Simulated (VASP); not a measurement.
# MnInCu (P4/mmm) in VASP: single point with PBE

Aim: the single point of MnInCu with PBE.

All numbers are computed with VASP 6.6.1; they aren't measurements. Logs are shortened: lines on timing, memory, paths and dates and some standing lists are left out, and cuts for length are marked.

### 1 The cell of the first run

It takes space group P4/mmm (No. 123, tetragonal). Conventional cell: a = 3.673 Å, b = 3.673 Å, c = 4.915 Å, α = 90.00°, β = 90.00°, γ = 90.00°. Mn (site symmetry 4/mmm) has 2 Cu at 2.46 Å within 3.2 Å. In (site symmetry 4/mmm) has 4 Cu at 2.60 Å within 3.4 Å. Cu (site symmetry 4/mmm) has 2 Mn at 2.46 Å and 4 In at 2.60 Å within 3.2 Å.

The cell was generated, and may not be a known phase.

### 2 Single point, PBE, collinear spin, ferromagnetic start

Contents of INCAR:

```
PREC = Accurate ; ENCUT = 520
EDIFF = 1E-6 ; ISMEAR = 0
SIGMA = 0.1 ; LREAL = F
LASPH = T ; NELM = 150
ALGO = Normal ; ISIF = 2
LWAVE = F ; LCHARG = T
ISPIN = 2 ; MAGMOM = 4.42 0 0
LORBIT = 11 ; LMAXMIX = 4
GGA = PE ; LELF = T
LVHAR = T ; NBANDS = 30
```

Contents of KPOINTS:

```
regular mesh
0
Gamma
  12 12 10
```

Contents of POSCAR:

```
MnInCu
1.0
    3.6725382240      0.0000000000      0.0000000000
    0.0000000000      3.6725382240      0.0000000000
    0.0000000000      0.0000000000      4.9146045141
Mn In Cu
1 1 1
Direct
    0.5000000000      0.5000000000      0.5000000000
    0.0000000000      0.0000000000      0.0000000000
    0.5000000000      0.5000000000      0.0000000000
```

Potentials or basis: VASP PAW PBE potentials, release 64 (Mn_pv, In_d, Cu).

On the command line:

```
$ cat potpaw_PBE.64/Mn_pv/POTCAR potpaw_PBE.64/In_d/POTCAR potpaw_PBE.64/Cu/POTCAR > POTCAR
$ mpirun -np 1 vasp_std > vasp.out
```

OUTCAR:

```text
PREC = Accurate
   ENCUT = 520
   EDIFF = 1E-6
   ISMEAR = 0
   LREAL = F
   LASPH = T
   NELM = 150
   ISIF = 2
   ISPIN = 2
   LORBIT = 11
   GGA = PE

 ion  position               nearest neighbor table
   1  0.500  0.500  0.500-   3 2.46   3 2.46   2 3.58   2 3.58   2 3.58   2 3.58   2 3.58   2 3.58
                             2 3.58   2 3.58
   2  0.000  0.000  0.000-   3 2.60   3 2.60   3 2.60   3 2.60   1 3.58   1 3.58   1 3.58   1 3.58
                             1 3.58   1 3.58   1 3.58   1 3.58
   3  0.500  0.500  0.000-   1 2.46   1 2.46   2 2.60   2 2.60   2 2.60   2 2.60

  LATTYP: Found a simple tetragonal cell.
 ALAT       =     3.6725382240
 C/A-ratio  =     1.3382037747

  Lattice vectors:

 A1 = (   3.6725382240,   0.0000000000,   0.0000000000)
 A2 = (   0.0000000000,   3.6725382240,   0.0000000000)
 A3 = (   0.0000000000,   0.0000000000,   4.9146045141)

Analysis of symmetry for initial positions (statically):
=====================================================================
 Subroutine PRICEL returns:
 Original cell was already a primitive cell.

 Routine SETGRP: Setting up the symmetry group for a
 simple tetragonal supercell.

 Subroutine GETGRP returns: Found 16 space group operations
 (whereof 16 operations were pure point group operations)
 out of a pool of 16 trial point group operations.

The static configuration has the point symmetry D_4h.

Analysis of symmetry for dynamics (positions and initial velocities):
=====================================================================
 Subroutine PRICEL returns:
 Original cell was already a primitive cell.

 Routine SETGRP: Setting up the symmetry group for a
 simple tetragonal supercell.

 Subroutine GETGRP returns: Found 16 space group operations
 (whereof 16 operations were pure point group operations)
 out of a pool of 16 trial point group operations.

The dynamic configuration has the point symmetry D_4h.

Analysis of structural, dynamic, and magnetic symmetry:
=====================================================================
 Subroutine PRICEL returns:
 Original cell was already a primitive cell.

 Routine SETGRP: Setting up the symmetry group for a
 simple tetragonal supercell.

 Subroutine GETGRP returns: Found 16 space group operations
 (whereof 16 operations were pure point group operations)
 out of a pool of 16 trial point group operations.

The overall configuration has the point symmetry D_4h.

 Subroutine INISYM returns: Found 16 space group operations
 (whereof 16 operations are pure point group operations),
 and found     1 'primitive' translations

----------------------------------------------------------------------------------------

                                     Primitive cell

  volume of cell :      66.2859

  direct lattice vectors                    reciprocal lattice vectors
     3.672538224  0.000000000  0.000000000     0.272291244  0.000000000  0.000000000
     0.000000000  3.672538224  0.000000000     0.000000000  0.272291244  0.000000000
     0.000000000  0.000000000  4.914604514     0.000000000  0.000000000  0.203475172

  length of vectors
     3.672538224  3.672538224  4.914604514     0.272291244  0.272291244  0.203475172

  position of ions in fractional coordinates (direct lattice)
     0.500000000  0.500000000  0.500000000
     0.000000000  0.000000000  0.000000000
     0.500000000  0.500000000  0.000000000

  ion indices of the primitive-cell ions
   primitive index   ion index
                 1           1
                 2           2
                 3           3

----------------------------------------------------------------------------------------

 KPOINTS: regular mesh

Automatic generation of k-mesh.
 Grid dimensions read from file:
 generate k-points for:   12   12   10

 Generating k-lattice:

  Cartesian coordinates                     Fractional coordinates (reciprocal lattice)
     0.022690937  0.000000000  0.000000000     0.083333333  0.000000000  0.000000000
     0.000000000  0.022690937  0.000000000     0.000000000  0.083333333  0.000000000
     0.000000000  0.000000000  0.020347517     0.000000000  0.000000000  0.100000000

  Length of vectors
     0.022690937  0.022690937  0.020347517

  Shift w.r.t. Gamma in fractional coordinates (k-lattice)
     0.000000000  0.000000000  0.000000000

 Subroutine IBZKPT returns following result:
 ===========================================

 Found    168 irreducible k-points:

 Following reciprocal coordinates:
            Coordinates               Weight
  0.000000  0.000000  0.000000      1.000000
  0.083333  0.000000  0.000000      4.000000
  0.166667  0.000000  0.000000      4.000000
  0.250000  0.000000  0.000000      4.000000
  0.333333  0.000000  0.000000      4.000000
  0.416667  0.000000  0.000000      4.000000
[... 16 lines left out ...]
  0.333333  0.333333  0.000000      4.000000
  0.416667  0.333333  0.000000      8.000000
 [... further k-points ...]
   k-points           NKPTS =    168   k-points in BZ     NKDIM =    168   number of bands    NBANDS=     30
   number of dos      NEDOS =    301   number of ions     NIONS =      3
   total plane-waves  NPLWV =  31360
   dimension x,y,z NGX =    28 NGY =   28 NGZ =   40
   dimension x,y,z NGXF=    56 NGYF=   56 NGZF=   80
   ions per type =               1   1   1
   NGX,Y,Z   is equivalent  to a cutoff of  12.67, 12.67, 13.53 a.u.
   NGXF,Y,Z  is equivalent  to a cutoff of  25.35, 25.35, 27.06 a.u.
 SYSTEM =  unknown system
   PREC   = accura    normal or accurate (medium, high low for compatibility)
   ISTART =      0    job   : 0-new  1-cont  2-samecut
   ICHARG =      2    charge: 1-file 2-atom 10-const
   ISPIN  =      2    spin polarized calculation?
   LNONCOLLINEAR =      F non collinear calculations
   LSORBIT =      F    spin-orbit coupling
   LASPH  =      T    aspherical Exc in radial PAW
   ENCUT  =  520.0 eV  38.22 Ry    6.18 a.u.   6.83  6.83  9.14*2*pi/ulx,y,z
   NELM   =    150;   NELMIN=  2; NELMDL= -5     # of ELM steps
   EDIFF  = 0.1E-05   stopping-criterion for ELM
   LREAL  =      F    real-space projection
   EDIFFG = 0.1E-04   stopping-criterion for IOM
   NSW    =      0    number of steps for IOM
   IBRION =     -1    ionic relax: 0-MD 1-quasi-New 2-CG
   NFREE  =      0    steps in history (QN), initial steepest desc. (CG)
   ISIF   =      2    stress and relaxation
   ISYM   =      2    0-nonsym 1-usesym 2-fastsym
   POTIM  = 0.5000    time-step for ionic-motion
   TEBEG  =    0.0;   TEEND  =   0.0 temperature during run
   PSTRESS=    0.0 pullay stress
   NELECT =      37.0000    total number of electrons
   NUPDOWN=      -1.0000    fix difference up-down
   EMIN   =  10.00;   EMAX   =-10.00  energy-range for DOS
   EFERMI =   0.00;   METHOD = LEGACY
   ISMEAR =     0;   SIGMA  =   0.10  broadening in eV -4-tet -1-fermi 0-gaus
   EFERMI_NEDOS =   21; number of points for ismear=-14 and -15
   IALGO  =     38    algorithm
   IMIX   =      4    mixing-type and parameters
     AMIX     =   0.40;   BMIX     =  1.00
     AMIX_MAG =   1.60;   BMIX_MAG =  1.00
  volume/ion in A,a.u.               =      22.10       149.11
  Fermi-wavevector in a.u.,A,eV,Ry     =   1.347933  2.547224 24.720746  1.816924
  Thomas-Fermi vector in A             =   2.475643
   LORBIT       =     11    0 simple, 1 ext, 2 COOP (PROOUT), +10 PAW based schemes
   GGA     = PE    functional components
   LHFCALC =     F    Hartree Fock is set to
   AEXX    =    0.0000 exact exchange contribution
   IVDW    =     0    specifies the selected vdW correction
   LEPSILON=     F    determine dielectric tensor
   LRPA    =     F    only Hartree local field effects (RPA)
 spin polarized calculation
 Gauss-broadening in eV      SIGMA  =   0.10
  energy-cutoff  :      520.00
  volume of cell :       66.29
 maximum number of plane-waves:      1811
 NGX is ok and might be reduce to    28

 number of electron      37.0000014 magnetization       4.4457024

 Free energy of the ion-electron system (eV)
  ---------------------------------------------------
  ext. energy  EPLUGINS =         0.00000000
  ---------------------------------------------------
  free energy    TOTEN  =       -13.18333534 eV

  energy without entropy =      -13.17237791  energy(sigma->0) =      -13.17785662

 E-fermi :   5.5033     XC(G=0): -10.0891

 val. band max:        5.4993387287   @ k =   0.0000   0.0000   0.2000
 cond. band min:       5.5053318286   @ k =   0.3333   0.1667   0.5000
 fundamental gap:      0.0059930999
 Fermi energy:         5.5032921475

 spin component 1

 k-point     1 :       0.0000    0.0000    0.0000
  band No.  band energies     occupation
      1     -45.1555      1.00000
      2     -45.1555      1.00000
      3     -44.9624      1.00000
      4      -9.0415      1.00000
      5      -9.0134      1.00000
      6      -9.0046      1.00000
[... 22 lines left out ...]
     29      16.4293      0.00000
     30      18.1912      0.00000

 k-point     2 :       0.0833    0.0000    0.0000
  band No.  band energies     occupation
      1     -45.1557      1.00000
      2     -45.1554      1.00000
      3     -44.9624      1.00000
      4      -9.0337      1.00000
      5      -9.0068      1.00000
      6      -9.0049      1.00000
[... 22 lines left out ...]
     29      16.1693      0.00000
     30      18.2352      0.00000

 k-point     3 :       0.1667    0.0000    0.0000
  band No.  band energies     occupation
      1     -45.1564      1.00000
      2     -45.1554      1.00000
      3     -44.9623      1.00000
      4      -9.0207      1.00000
      5      -9.0060      1.00000
      6      -8.9803      1.00000
[... 682 lines left out ...]
     29      15.8852      0.00000
     30      15.9286      0.00000

 k-point    24 :       0.4167    0.3333    0.0000
  band No.  band energies     occupation
      1     -45.1586      1.00000
      2     -45.1579      1.00000
      3     -44.9619      1.00000
      4      -9.0995      1.00000
      5      -8.9216      1.00000
      6      -8.9100      1.00000
[... 22 lines left out ...]
     29      14.8403      0.00000
     30      14.9875      0.00000

 [... further k-points ...]

 spin component 2

 k-point     1 :       0.0000    0.0000    0.0000
  band No.  band energies     occupation
      1     -40.7069      1.00000
      2     -40.7069      1.00000
      3     -40.6979      1.00000
      4      -9.0395      1.00000
      5      -9.0245      1.00000
      6      -9.0030      1.00000
[... 22 lines left out ...]
     29      16.4256      0.00000
     30      18.5580      0.00000

 k-point     2 :       0.0833    0.0000    0.0000
  band No.  band energies     occupation
      1     -40.7072      1.00000
      2     -40.7068      1.00000
      3     -40.6979      1.00000
      4      -9.0325      1.00000
      5      -9.0171      1.00000
      6      -9.0034      1.00000
[... 22 lines left out ...]
     29      16.2315      0.00000
     30      18.6262      0.00000

 k-point     3 :       0.1667    0.0000    0.0000
  band No.  band energies     occupation
      1     -40.7080      1.00000
      2     -40.7068      1.00000
      3     -40.6978      1.00000
      4      -9.0235      1.00000
      5      -9.0046      1.00000
      6      -8.9866      1.00000
[... 682 lines left out ...]
     29      16.2355      0.00000
     30      16.6775      0.00000

 k-point    24 :       0.4167    0.3333    0.0000
  band No.  band energies     occupation
      1     -40.7109      1.00000
      2     -40.7100      1.00000
      3     -40.6973      1.00000
      4      -9.0984      1.00000
      5      -8.9273      1.00000
      6      -8.9216      1.00000
[... 22 lines left out ...]
     29      15.3591      0.00000
     30      15.6147      0.00000

 [... further k-points ...]

------------------------ aborting loop because EDIFF is reached ----------------------------------------

  FORCE on cell =-STRESS in cart. coord.  units (eV):
  Direction    XX          YY          ZZ          XY          YZ          ZX
  --------------------------------------------------------------------------------------
  -------------------------------------------------------------------------------------
  Total        0.0255640      0.0255640      0.0615722      0.0000000      0.0000000      0.0000000
  in kB        0.6179002      0.6179002      1.4882441      0.0000000      0.0000000      0.0000000
  external PRESSURE =       0.9080148 kB  Pullay stress =       0.0000000 kB

 VOLUME and BASIS-vectors are now :
 -----------------------------------------------------------------------------
  energy-cutoff  :      520.00
  volume of cell :       66.29
      direct lattice vectors                 reciprocal lattice vectors
     3.672538224  0.000000000  0.000000000     0.272291244  0.000000000  0.000000000
     0.000000000  3.672538224  0.000000000     0.000000000  0.272291244  0.000000000
     0.000000000  0.000000000  4.914604514     0.000000000  0.000000000  0.203475172

 POSITION                                       TOTAL-FORCE (eV/Angst)
 -----------------------------------------------------------------------------------
      1.83627      1.83627      2.45730         0.000000      0.000000      0.000000
      0.00000      0.00000      0.00000         0.000000      0.000000      0.000000
      1.83627      1.83627      0.00000         0.000000      0.000000      0.000000
 -----------------------------------------------------------------------------------
    total drift:                                0.000000      0.000000      0.000000

  FREE ENERGIE OF THE ION-ELECTRON SYSTEM (eV)
  ---------------------------------------------------
  free  energy   TOTEN  =       -13.1833353370 eV

  energy  without entropy=      -13.1723779115  energy(sigma->0) =      -13.17785662

 total charge

# of ion       s       p       d       tot
------------------------------------------
    1        0.316   6.106   4.901  11.322
    2        0.922   0.620   9.864  11.406
    3        0.529   0.355   9.170  10.054
--------------------------------------------------
tot          1.767   7.081  23.935  32.782

 magnetization (x)

# of ion       s       p       d       tot
------------------------------------------
    1        0.068   0.023   4.078   4.169
    2        0.023  -0.045   0.000  -0.022
    3       -0.015   0.003   0.054   0.042
--------------------------------------------------
tot          0.075  -0.019   4.133   4.189
```

It took 10 min on 1 thread of Oxide Virtual Turin-like, shared host; peak memory 0.57 GiB.

Results:

* Free energy: -13.1833 eV
* Pressure: 0.1 GPa
* Net moment: 4.45 μB per cell
* Site moments: Mn +4.17; In -0.02; Cu +0.04 μB
* Valence electrons inside the program's atomic spheres: Mn 11.32; In 11.41; Cu 10.05

Caveat: spin-orbit coupling is left out, which moves the levels of the heavy elements.
